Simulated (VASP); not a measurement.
# InW8C8 in VASP: a series of runs

InW8C8 is run at these levels: PBE; tasks: single point.

Program: VASP 6.6.1. These are calculated values, not measurements. Logs are shortened: lines on timing, memory, paths and dates and some standing lists are left out, and cuts for length are marked.

## (1) The cell of the first run

The cell holds a slab with vacuum, 17 atoms: a = 5.801 Å, b = 5.801 Å, c = 15.247 Å, α = 90.00°, β = 90.00°, γ = 120.00°.

## (2) Single point, PBE

INCAR

```
  ALGO = Normal
  EDIFF = 1E-6
  ENCUT = 1000
  GGA = PE
  GGA_COMPAT = False
  ISIF = 2
  ISMEAR = 0
  LASPH = True
  LCHARG = False
  LREAL = Auto
  LWAVE = False
  NBANDS = 92
  NELM = 120
  NELMDL = -8
  PREC = Accurate
  SIGMA = 0.05
```

KPOINTS

```
k-points
0
Gamma
  3 3 1
```

POSCAR

```
InW8C8
1.0
    5.8006000000      0.0000000000      0.0000000000
   -2.9003000000      5.0234670000      0.0000000000
    0.0000000000      0.0000000000     15.2466500000
W C In
8 8 1
Direct
    0.0000000000      0.0000000000      0.0655881784
    0.0039398828      0.0041722181      0.2515284997
    0.0000000498      0.5000000995      0.0655881784
    0.0010891963      0.5028907326      0.2543861766
    0.5000000000      0.0000000000      0.0655881784
    0.5029883988      0.0025478420      0.2541518301
    0.5000000498      0.5000000995      0.0655881784
    0.5026619078      0.5048342111      0.2542191235
    0.3336005956      0.1672908372      0.1519604634
    0.3391168856      0.1731618820      0.3266497231
    0.3337278993      0.6672527161      0.1523197555
    0.3371381939      0.6728199867      0.3287897997
    0.8326135003      0.1673378167      0.1519584958
    0.8467592585      0.1764247680      0.3307157310
    0.8325239367      0.6664222140      0.1520913775
    0.8466515683      0.6773771979      0.3306941525
    0.8199640517      0.9157350889      0.4509200382
```

Potentials or basis: VASP PAW PBE potentials, release 64 (W_sv, C_h, In_d).

Started as:

```
cat potpaw_PBE.64/W_sv/POTCAR potpaw_PBE.64/C_h/POTCAR potpaw_PBE.64/In_d/POTCAR > POTCAR
mpirun -np 1 vasp_std > vasp.out
```

OUTCAR:

```text
EDIFF = 1E-6
   ENCUT = 1000
   GGA = PE
   ISIF = 2
   ISMEAR = 0
   LASPH = True
   LREAL = Auto
   NELM = 120
   NELMDL = -8
   PREC = Accurate

 ion  position               nearest neighbor table
   1  0.000  0.000  0.066-   9 2.13  15 2.13  13 2.14   2 2.84   7 2.90   3 2.90   5 2.90   5 2.90
                             3 2.90   7 2.90
   2  0.004  0.004  0.252-  10 2.04  16 2.04  14 2.05   9 2.25  13 2.26  15 2.28   1 2.84   8 2.90
                             6 2.90   4 2.90   6 2.90   4 2.90   8 2.90  17 3.18
   3  0.000  0.500  0.066-  13 2.13  15 2.13  11 2.14   4 2.88   5 2.90   1 2.90   7 2.90   7 2.90
                             1 2.90   5 2.90
   4  0.001  0.503  0.254-  14 2.01  16 2.02  12 2.03  11 2.28  15 2.28  13 2.30   3 2.88   6 2.90
                             8 2.90   2 2.90   2 2.90   8 2.90   6 2.90
   5  0.500  0.000  0.066-  13 2.13  11 2.13   9 2.13   6 2.88   3 2.90   7 2.90   1 2.90   1 2.90
                             7 2.90   3 2.90
   6  0.503  0.003  0.254-  12 2.01  10 2.01  14 2.08  13 2.27   9 2.29  11 2.29   5 2.88   8 2.89
                             4 2.90   2 2.90   2 2.90   4 2.90   8 2.91  17 3.68
   7  0.500  0.500  0.066-   9 2.13  15 2.13  11 2.13   8 2.88   1 2.90   5 2.90   3 2.90   3 2.90
                             5 2.90   1 2.90
   8  0.503  0.505  0.254-  10 2.00  12 2.02  16 2.08  15 2.27  11 2.28   9 2.30   7 2.88   6 2.89
                             4 2.90   2 2.90   2 2.90   4 2.90   6 2.91  17 3.70
   9  0.334  0.167  0.152-   7 2.13   1 2.13   5 2.13   2 2.25   6 2.29   8 2.30
  10  0.339  0.173  0.327-   8 2.00   6 2.01   2 2.04
  11  0.334  0.667  0.152-   5 2.13   7 2.13   3 2.14   8 2.28   4 2.28   6 2.29
  12  0.337  0.673  0.329-   6 2.01   8 2.02   4 2.03
  13  0.833  0.167  0.152-   5 2.13   3 2.13   1 2.14   2 2.26   6 2.27   4 2.30
  14  0.847  0.176  0.331-   4 2.01   2 2.05   6 2.08  17 2.33
  15  0.833  0.666  0.152-   7 2.13   1 2.13   3 2.13   8 2.27   2 2.28   4 2.28
  16  0.847  0.677  0.331-   4 2.02   2 2.04   8 2.08  17 2.35
  17  0.820  0.916  0.451-  14 2.33  16 2.35   2 3.18   6 3.68   8 3.70

  LATTYP: Found a hexagonal cell.
 ALAT       =     5.8006000000
 C/A-ratio  =     2.6284608489

  Lattice vectors:

 A1 = (   5.8006000000,   0.0000000000,   0.0000000000)
 A2 = (  -2.9003000000,   5.0234670000,   0.0000000000)
 A3 = (   0.0000000000,   0.0000000000,  15.2466500000)

Analysis of symmetry for initial positions (statically):
=====================================================================
 Subroutine PRICEL returns:
 Original cell was already a primitive cell.

 Routine SETGRP: Setting up the symmetry group for a
 hexagonal supercell.

 Subroutine GETGRP returns: Found  1 space group operations
 (whereof  1 operations were pure point group operations)
 out of a pool of 24 trial point group operations.

The static configuration has the point symmetry C_1 .

Analysis of symmetry for dynamics (positions and initial velocities):
=====================================================================
 Subroutine PRICEL returns:
 Original cell was already a primitive cell.

 Routine SETGRP: Setting up the symmetry group for a
 hexagonal supercell.

 Subroutine GETGRP returns: Found  1 space group operations
 (whereof  1 operations were pure point group operations)
 out of a pool of 24 trial point group operations.

The dynamic configuration has the point symmetry C_1 .

 Subroutine INISYM returns: Found  1 space group operations
 (whereof  1 operations are pure point group operations),
 and found     1 'primitive' translations

----------------------------------------------------------------------------------------

                                     Primitive cell

  volume of cell :     444.2740

  direct lattice vectors                    reciprocal lattice vectors
     5.800600000  0.000000000  0.000000000     0.172395959  0.099532853  0.000000000
    -2.900300000  5.023467000  0.000000000     0.000000000  0.199065705  0.000000000
     0.000000000  0.000000000 15.246650000     0.000000000  0.000000000  0.065588178

  length of vectors
     5.800600000  5.800600037 15.246650000     0.199065706  0.199065705  0.065588178

  position of ions in fractional coordinates (direct lattice)
     0.000000000  0.000000000  0.065588178
     0.003939883  0.004172218  0.251528500
     0.000000050  0.500000099  0.065588178
     0.001089196  0.502890733  0.254386177
     0.500000000  0.000000000  0.065588178
     0.502988399  0.002547842  0.254151830
[... 9 lines left out ...]
     0.846651568  0.677377198  0.330694153
     0.819964052  0.915735089  0.450920038

  ion indices of the primitive-cell ions
   primitive index   ion index
                 1           1
                 2           2
                 3           3
                 4           4
                 5           5
                 6           6
[... 9 lines left out ...]
                16          16
                17          17

----------------------------------------------------------------------------------------

 KPOINTS: k-points

Automatic generation of k-mesh.
 Grid dimensions read from file:
 generate k-points for:    3    3    1

 Generating k-lattice:

  Cartesian coordinates                     Fractional coordinates (reciprocal lattice)
     0.057465320  0.033177618  0.000000000     0.333333333 -0.000000000  0.000000000
     0.000000000  0.066355235  0.000000000     0.000000000  0.333333333  0.000000000
     0.000000000  0.000000000  0.065588178     0.000000000  0.000000000  1.000000000

  Length of vectors
     0.066355235  0.066355235  0.065588178

  Shift w.r.t. Gamma in fractional coordinates (k-lattice)
     0.000000000  0.000000000  0.000000000

 Subroutine IBZKPT returns following result:
 ===========================================

 Found      5 irreducible k-points:

 Following reciprocal coordinates:
            Coordinates               Weight
  0.000000  0.000000  0.000000      1.000000
  0.333333 -0.000000  0.000000      2.000000
  0.000000  0.333333  0.000000      2.000000
 -0.333333  0.333333  0.000000      2.000000
  0.333333  0.333333  0.000000      2.000000
   k-points           NKPTS =      5   k-points in BZ     NKDIM =      5   number of bands    NBANDS=     92
   number of dos      NEDOS =    301   number of ions     NIONS =     17
   total plane-waves  NPLWV = 576000
   dimension x,y,z NGX =    60 NGY =   60 NGZ =  160
   dimension x,y,z NGXF=   120 NGYF=  120 NGZF=  320
   ions per type =               8   8   1
   NGX,Y,Z   is equivalent  to a cutoff of  17.20, 17.20, 17.45 a.u.
   NGXF,Y,Z  is equivalent  to a cutoff of  34.39, 34.39, 34.89 a.u.
 SYSTEM =  unknown system
   PREC   = accura    normal or accurate (medium, high low for compatibility)
   ISTART =      0    job   : 0-new  1-cont  2-samecut
   ICHARG =      2    charge: 1-file 2-atom 10-const
   ISPIN  =      1    spin polarized calculation?
   LNONCOLLINEAR =      F non collinear calculations
   LSORBIT =      F    spin-orbit coupling
   LASPH  =      T    aspherical Exc in radial PAW
   ENCUT  = 1000.0 eV  73.50 Ry    8.57 a.u.  14.96 14.96 39.31*2*pi/ulx,y,z
   NELM   =    120;   NELMIN=  2; NELMDL= -8     # of ELM steps
   EDIFF  = 0.1E-05   stopping-criterion for ELM
   LREAL  =      T    real-space projection
   EDIFFG = 0.1E-04   stopping-criterion for IOM
   NSW    =      0    number of steps for IOM
   IBRION =     -1    ionic relax: 0-MD 1-quasi-New 2-CG
   NFREE  =      0    steps in history (QN), initial steepest desc. (CG)
   ISIF   =      2    stress and relaxation
   ISYM   =      2    0-nonsym 1-usesym 2-fastsym
   POTIM  = 0.5000    time-step for ionic-motion
   TEBEG  =    0.0;   TEEND  =   0.0 temperature during run
   PSTRESS=    0.0 pullay stress
   NELECT =     157.0000    total number of electrons
   NUPDOWN=      -1.0000    fix difference up-down
   EMIN   =  10.00;   EMAX   =-10.00  energy-range for DOS
   EFERMI =   0.00;   METHOD = LEGACY
   ISMEAR =     0;   SIGMA  =   0.05  broadening in eV -4-tet -1-fermi 0-gaus
   EFERMI_NEDOS =   21; number of points for ismear=-14 and -15
   IALGO  =     38    algorithm
   IMIX   =      4    mixing-type and parameters
     AMIX     =   0.40;   BMIX     =  1.00
     AMIX_MAG =   1.60;   BMIX_MAG =  1.00
  volume/ion in A,a.u.               =      26.13       176.36
  Fermi-wavevector in a.u.,A,eV,Ry     =   1.157420  2.187207 18.226659  1.339622
  Thomas-Fermi vector in A             =   2.294032
   LORBIT       =      0    0 simple, 1 ext, 2 COOP (PROOUT), +10 PAW based schemes
   GGA     = PE    functional components
   LHFCALC =     F    Hartree Fock is set to
   AEXX    =    0.0000 exact exchange contribution
   IVDW    =     0    specifies the selected vdW correction
   LEPSILON=     F    determine dielectric tensor
   LRPA    =     F    only Hartree local field effects (RPA)
 non-spin polarized calculation
 Gauss-broadening in eV      SIGMA  =   0.05
  energy-cutoff  :     1000.00
  volume of cell :      444.27
 maximum number of plane-waves:     31965
   NGX = 29   NGY = 29   NGZ = 79

 number of electron     157.0000003 magnetization

 Free energy of the ion-electron system (eV)
  ---------------------------------------------------
  ext. energy  EPLUGINS =         0.00000000
  ---------------------------------------------------
  free energy    TOTEN  =      -166.10366802 eV

  energy without entropy =     -166.09866706  energy(sigma->0) =     -166.10116754

 E-fermi :   2.1134     XC(G=0):  -7.1796

 val. band max:        1.9527574614   @ k =   0.0000   0.3333   0.0000
 cond. band min:       2.1372365386   @ k =   0.3333  -0.0000   0.0000
 fundamental gap:      0.1844790772
 Fermi energy:         2.1133750565

 k-point     1 :       0.0000    0.0000    0.0000
  band No.  band energies     occupation
      1     -71.9622      2.00000
      2     -71.9307      2.00000
      3     -71.9122      2.00000
      4     -71.9037      2.00000
      5     -71.8795      2.00000
      6     -71.8716      2.00000
[... 454 lines left out ...]
     89       4.2499      0.00000
     90       4.5362      0.00000
 [bands above 90 left out]

------------------------ aborting loop because EDIFF is reached ----------------------------------------

  FORCE on cell =-STRESS in cart. coord.  units (eV):
  Direction    XX          YY          ZZ          XY          YZ          ZX
  --------------------------------------------------------------------------------------
  -------------------------------------------------------------------------------------
  Total        7.5343598      8.7531420      0.9156197     -0.4230779     -1.0012972     -0.4803253
  in kB       27.1710259     31.5662982      3.3019829     -1.5257383     -3.6109599     -1.7321886
  external PRESSURE =      20.6797690 kB  Pullay stress =       0.0000000 kB

 VOLUME and BASIS-vectors are now :
 -----------------------------------------------------------------------------
  energy-cutoff  :     1000.00
  volume of cell :      444.27
      direct lattice vectors                 reciprocal lattice vectors
     5.800600000  0.000000000  0.000000000     0.172395959  0.099532853  0.000000000
    -2.900300000  5.023467000  0.000000000     0.000000000  0.199065705  0.000000000
     0.000000000  0.000000000 15.246650000     0.000000000  0.000000000  0.065588178

 POSITION                                       TOTAL-FORCE (eV/Angst)
 -----------------------------------------------------------------------------------
      0.00000      0.00000      1.00000        -0.025529      0.024059     -0.278615
      0.01075      0.02096      3.83497         0.013361     -0.002155     -0.014309
     -1.45015      2.51173      1.00000        -0.027185      0.034768      0.094875
     -1.45222      2.52625      3.87854         0.013594     -0.005974     -0.015533
      2.90030      0.00000      1.00000         0.047607      0.053883     -0.007966
      2.91024      0.01280      3.87496         0.010659     -0.005390     -0.024576
[... 9 lines left out ...]
      2.94649      3.40278      5.04198         0.029234     -0.010871      0.077237
      2.10038      4.60016      6.87502        -0.183756     -0.125823      0.014926
 -----------------------------------------------------------------------------------
    total drift:                               -0.007999     -0.003753     -0.007999

  FREE ENERGIE OF THE ION-ELECTRON SYSTEM (eV)
  ---------------------------------------------------
  free  energy   TOTEN  =      -166.1036680242 eV

  energy  without entropy=     -166.0986670604  energy(sigma->0) =     -166.10116754
```

Wall time 30 min (1 thread of Intel Xeon Platinum 8488C (Sapphire Rapids), shared host); peak memory 1.3 GiB.

What came out:

| Item | Value |
| --- | --- |
| Free energy | -166.1037 eV |
| Largest force | 0.281 eV/Å |
| Band gap on the k mesh | zero (an odd number of electrons rules out a gap without spin polarisation) |

Forces in eV/Å, atoms in the order of the input:
```
W   -0.026  0.024 -0.279
W    0.013 -0.002 -0.014
W   -0.027  0.035  0.095
W    0.014 -0.006 -0.016
W    0.048  0.054 -0.008
W    0.011 -0.005 -0.025
W    0.022  0.088 -0.006
W    0.011 -0.002 -0.021
C    0.002 -0.004 -0.002
C    0.025 -0.012  0.057
C    0.003  0.001 -0.007
C    0.023 -0.021  0.068
C    0.001 -0.003  0.002
C    0.028 -0.004  0.068
C    0.006 -0.006 -0.004
C    0.029 -0.011  0.077
In  -0.184 -0.126  0.015
```

Caveat: the k points lie up to 0.42 Å⁻¹ apart, too coarse for converged energies and pressures of a metal; there is no dipole correction, which matters where the two faces differ; spin-orbit coupling is left out, which moves the levels of the heavy elements; an odd number of electrons without spin polarisation forces a metal; a magnetic or distorted state may lie lower.

## (3) Single point, PBE

INCAR

```
SYSTEM = InW8C8
PREC = Accurate
ENCUT = 1000
EDIFF = 1E-6
ISMEAR = 0
SIGMA = 0.05
LREAL = Auto
LASPH = .TRUE.
NELM = 120
ALGO = Normal
ISIF = 2
LWAVE = .FALSE.
LCHARG = .FALSE.
GGA = PE
NBANDS = 92
GGA_COMPAT = .FALSE.
NELMDL = -8
```

KPOINTS

```
Automatic mesh
0
G
  3 3 1
  0 0 0
```

POSCAR

```
InW8C8
1.0
    5.8006000000      0.0000000000      0.0000000000
   -2.9003000000      5.0234670000      0.0000000000
    0.0000000000      0.0000000000     15.2466500000
W C In
8 8 1
Direct
    0.0000000000      0.0000000000      0.0655881784
   -0.0004951599     -0.0023270781      0.2531841421
    0.0000000498      0.5000000995      0.0655881784
   -0.0000431961      0.4981513763      0.2550686216
    0.5000000000      0.0000000000      0.0655881784
    0.4997078376     -0.0021803667      0.2531952921
    0.5000000498      0.5000000995      0.0655881784
    0.5001414898      0.4988238203      0.2528556765
    0.3332454337      0.1675066244      0.1518102665
    0.3329558101      0.1593381623      0.3258892281
    0.3333634836      0.6681564744      0.1521227942
    0.3292257514      0.6538440483      0.3307283895
    0.8330971067      0.1673447840      0.1525269485
    0.8340181615      0.1597892452      0.3302244100
    0.8337927296      0.6679412844      0.1518932356
    0.8316494953      0.6544068071      0.3310281275
    0.6618022390      0.8072365161      0.4444650464
```

Potentials or basis: VASP PAW PBE potentials, release 64 (W_sv, C_h, In_d).

Started as:

```
cat potpaw_PBE.64/W_sv/POTCAR potpaw_PBE.64/C_h/POTCAR potpaw_PBE.64/In_d/POTCAR > POTCAR
mpirun -np 1 vasp_std > vasp.out
```

Run time: 18 min. Hardware: 1 thread of Intel Xeon 6975P-C (Granite Rapids), shared host; peak memory 1.3 GiB.

Results (log left out):

- Free energy: -166.2071 eV
- Largest force: 0.190 eV/Å
- Band gap on the k mesh: zero (an odd number of electrons rules out a gap without spin polarisation)

Forces on the atoms (eV/Å):
```
W   -0.021 -0.021 -0.122
W    0.012 -0.007 -0.032
W   -0.002 -0.016  0.190
W    0.007 -0.004 -0.032
W    0.019 -0.014 -0.116
W    0.012 -0.005 -0.028
W    0.000  0.048 -0.138
W    0.005 -0.007 -0.039
C    0.002 -0.002 -0.003
C   -0.013  0.010  0.069
C   -0.001 -0.002 -0.007
C   -0.011  0.003  0.076
C    0.002  0.001 -0.004
C   -0.012  0.008  0.068
C    0.004 -0.002 -0.002
C   -0.008  0.001  0.072
In   0.004  0.009  0.049
```

Levels at points of the mesh, in eV from the Fermi level:
```tsv
k point	band 75	band 76	band 77	band 78	band 79	band 80	band 81	band 82	band 83	band 84
(0.00, 0.00, 0.00)	0.15	0.24	0.27	0.30	0.34	0.59	0.76	1.04	1.20	2.05
```

Caveat: the k points lie up to 0.42 Å⁻¹ apart, too coarse for converged energies and pressures of a metal; there is no dipole correction, which matters where the two faces differ; spin-orbit coupling is left out, which moves the levels of the heavy elements; an odd number of electrons without spin polarisation forces a metal; a magnetic or distorted state may lie lower.

The gap in the log of VASP goes by the Fermi energy; the results here count the filled bands.